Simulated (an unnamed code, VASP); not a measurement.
**LaSn4Bi2I: VASP beside the unnamed code**

File INCAR:

```
  PREC = Accurate
  ENCUT = 500
  EDIFF = 1E-6
  ISMEAR = -1
  SIGMA = 0.1
  LREAL = F
  LASPH = T
  NELM = 200
  ALGO = Normal
  ISIF = 2
  LWAVE = F
  LCHARG = F
  GGA = PE
  NBANDS = 62
  GGA_COMPAT = F
  LMAXMIX = 6
```

KPOINTS

```
Automatic mesh
0
Gamma
  8 8 3
```

POSCAR

```
LaSn4Bi2I
1.0
    4.5596900000      0.0000000000      0.0000000000
    0.0000000000      4.5596900000      0.0000000000
    0.0000000000      0.0000000000     11.0043390000
La Bi Sn I
1 2 4 1
Direct
    0.0000000000      0.0000000000      0.0000000000
    0.5000000000      0.5000000000      0.7344000000
    0.5000000000      0.5000000000      0.2656000000
    0.5000000000      0.0000000000      0.8470000000
    0.0000000000      0.5000000000      0.8470000000
    0.5000000000      0.0000000000      0.1530000000
    0.0000000000      0.5000000000      0.1530000000
    0.0000000000      0.0000000000      0.5000000000
```

Input for the unnamed code:

```yaml
crystal:
  lattice:
    - [4.55969, 0.0, 0.0]
    - [0.0, 4.55969, 0.0]
    - [0.0, 0.0, 11.004339]
  atoms:
    - { symbol: La, position: [0.0, 0.0, 0.0] }
    - { symbol: Bi, position: [0.5, 0.5, 0.7344] }
    - { symbol: Bi, position: [0.5, 0.5, 0.2656] }
    - { symbol: Sn, position: [0.5, 0.0, 0.847] }
    - { symbol: Sn, position: [0.0, 0.5, 0.847] }
    - { symbol: Sn, position: [0.5, 0.0, 0.153] }
    - { symbol: Sn, position: [0.0, 0.5, 0.153] }
    - { symbol: I, position: [0.0, 0.0, 0.5] }
  symmetry: { tolerance: 0.0003 }
kpoints:
  mp_grid: { grid: [8, 8, 3], shift: [0, 0, 0] }
  band_path:
    path:
      - [0.0, 0.0, 0.0]
      - [0.0, 0.5, 0.0]
      - [0.5, 0.5, 0.0]
      - [0.0, 0.0, 0.0]
      - [0.0, 0.0, 0.5]
      - [0.0, 0.5, 0.5]
      - [0.5, 0.5, 0.5]
      - [0.0, 0.0, 0.5]
      - [0.0, 0.5, 0.0]
      - [0.0, 0.5, 0.5]
      - [0.5, 0.5, 0.0]
    npoints: 6
magnetization:
  spin_polarized: false
scf:
  occupations: { method: fermi_dirac }
  lower_state_search: "off"
  max_iter: 200
hamiltonian:
  pseudopotentials: { kind: paw }
  xc: pbe
basis:
  ecutwfc: 420
  fft_grid_basis: typed
output:
  forces: true
  stress: true
  eigenvalues: true
  bader: true
  populations: true
  elf: true
  write_potential: true
  volumetric_format: npy
  dos:
    e_range: [-12, 8]
    de: 0.05
    projected: { site_lists: { Bi: [Bi], I: [I], La: [La], Sn: [Sn] } }
checkpoint:
  read: saved_state
```

Alike in both runs: task single point; functional PBE; k mesh 8 × 8 × 3; no spin polarisation.

```csv
,VASP,unnamed code
version,VASP 6.6.1,unnamed code
potentials or method,"VASP PAW PBE potentials, release 64 (La, Bi_d, Sn_d, I), cutoff 500 eV",PAW plane waves
occupations,"fermi-dirac, width 0.1 eV",fermi-dirac
valence electrons in the cell,104,114
```

```tsv
	VASP	unnamed code	unnamed code less VASP
rms of the force components (eV/Å)	2.337	2.334	-0.0022
```

Atom by atom the forces differ by 0.003 eV/Å (rms over components). VASP's potentials hold 104 valence electrons a cell and the unnamed code's 114, so a difference there can come from the potentials and not from the codes.

Spin-orbit coupling is off throughout.
